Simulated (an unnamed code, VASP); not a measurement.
## Two plane-wave programs on CdIn2O4

```
Cd In O
1.0
     0.00000    4.60036    4.60036
     4.60036    0.00000    4.60036
     4.60036    4.60036    0.00000
Cd In O
2 4 8
Direct
  0.00000 0.00000 0.00000
  0.25000 0.25000 0.25000
  0.62500 0.62500 0.62500
  0.12500 0.62500 0.62500
  0.62500 0.62500 0.12500
  0.62500 0.12500 0.62500
  0.86188 0.86188 0.86188
  0.83563 0.38812 0.38812
  0.86188 0.86188 0.41437
  0.38812 0.83563 0.38812
  0.41437 0.86188 0.86188
  0.38812 0.38812 0.38812
  0.86188 0.41437 0.86188
  0.38812 0.38812 0.83563
```

Alike in both runs: task single point; functional r2SCAN; k mesh 6 × 6 × 6; no spin polarisation.

```csv
,VASP,unnamed code
version,VASP 6.6.1,unnamed code
potentials or method,"VASP PAW PBE potentials, release 64 (Cd, In_d, O)","plane waves, PAW"
plane-wave cutoff (eV),660,500
occupations,"gaussian, width 0.01 eV",fixed
valence electrons in the cell,124,140
```

```csv
,VASP,unnamed code,unnamed code less VASP
gap on the k mesh at the Fermi level (eV),1.57,1.57,-0.001
pressure (GPa),1.0,0.0,-0.98
rms of the force components (eV/Å),0.003,0.000,-0.0033
```

VASP's potentials were made for PBE, not for r2SCAN. Atom by atom the forces differ by 0.004 eV/Å (rms over components). VASP's potentials hold 124 valence electrons a cell and the unnamed code's 140, so a difference there can come from the potentials and not from the codes.

Time and hardware:

- unnamed code: 2 s of wall time on 8 threads of an AMD EPYC 9R45 (Zen 5), started by `dft run input.yaml --threads 8 --pin off --max-ram 20275MiB --backend cpu --events-out ev --progress --plain --runs-dir out`.

Each run was timed once on a shared host, so it is rough. A time includes anything else that the run computed. The unnamed code was a development build. These times show the scale of the cost.
